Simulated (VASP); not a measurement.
Input of a VASP 6.6.1 run:

Contents of POSCAR:

```
In4Sb3As
1.0
   -3.2866450109      3.2866450109      6.5646693307
    3.2866450109     -3.2866450109      6.5646693307
    3.2866450109      3.2866450109     -6.5646693307
As In Sb
1 4 3
Direct
    0.0000000000      0.0000000000      0.0000000000
    0.6407753707      0.6407753707      0.5231031642
    0.8823277936      0.3592246293      0.0000000000
    0.1176722064      0.1176722064      0.4768968358
    0.3592246293      0.8823277936      0.0000000000
    0.2500000000      0.7500000000      0.5000000000
    0.5000000000      0.5000000000      0.0000000000
    0.7500000000      0.2500000000      0.5000000000
```

Contents of INCAR.step1:

```
SYSTEM = In4Sb3As
ALGO = Normal
EDIFF = 1E-4
ENCUT = 520
GGA = PE
ISMEAR = -1
LASPH = .TRUE.
LCHARG = .FALSE.
LREAL = .FALSE.
LWAVE = .TRUE.
NBANDS = 46
NELM = 80
PREC = Accurate
SIGMA = 0.02
```

INCAR.step2

```
SYSTEM = In4Sb3As
ALGO = Normal
EDIFF = 1E-7
ENCUT = 520
ISIF = 2
ISMEAR = -1
ISTART = 1
LASPH = .TRUE.
LCHARG = .FALSE.
LMIXTAU = .TRUE.
LREAL = .FALSE.
LWAVE = .FALSE.
METAGGA = R2SCAN
NBANDS = 46
NELM = 80
PREC = Accurate
SIGMA = 0.02
```

The input KPOINTS:

```
k-points
0
G
  6 6 6
  0 0 0
```

Potentials or basis: VASP PAW PBE potentials, release 64 (As, In_d, Sb).

The run is started by

```sh
$ cat potpaw_PBE.64/As/POTCAR potpaw_PBE.64/In_d/POTCAR potpaw_PBE.64/Sb/POTCAR > POTCAR
$ cp INCAR.step1 INCAR
$ mpirun -np 1 vasp_std > vasp.out
$ cp INCAR.step2 INCAR
$ mpirun -np 1 vasp_std > vasp.out
```

Problem. What does it give for the pressure?

Solution. -2.4 GPa.

Problem. What does it give for the largest force?

Solution. 0.015 eV/Å.

Problem. What does it give for the band gap on the k mesh?

Solution. Zero (filled and empty bands touch).

Forces on the atoms (eV/Å):
```
As   0.000  0.000  0.000
In  -0.006 -0.006 -0.013
In   0.006 -0.006  0.013
In   0.006  0.006 -0.013
In  -0.006  0.006  0.013
Sb   0.000  0.000  0.000
Sb   0.000  0.000  0.000
Sb   0.000  0.000  0.000
```

Caveat: semilocal functionals underestimate gaps, and a narrow one can read as zero; the PAW data sets were made with another functional, which shifts forces and pressure a little; spin-orbit coupling is left out, which moves the levels of the heavy elements.

Time and hardware: the r2SCAN single point behind this (8 atoms in its input) took 80 min of wall time on one MPI rank of Intel Xeon 8259CL. The host was shared, so the time is rough.
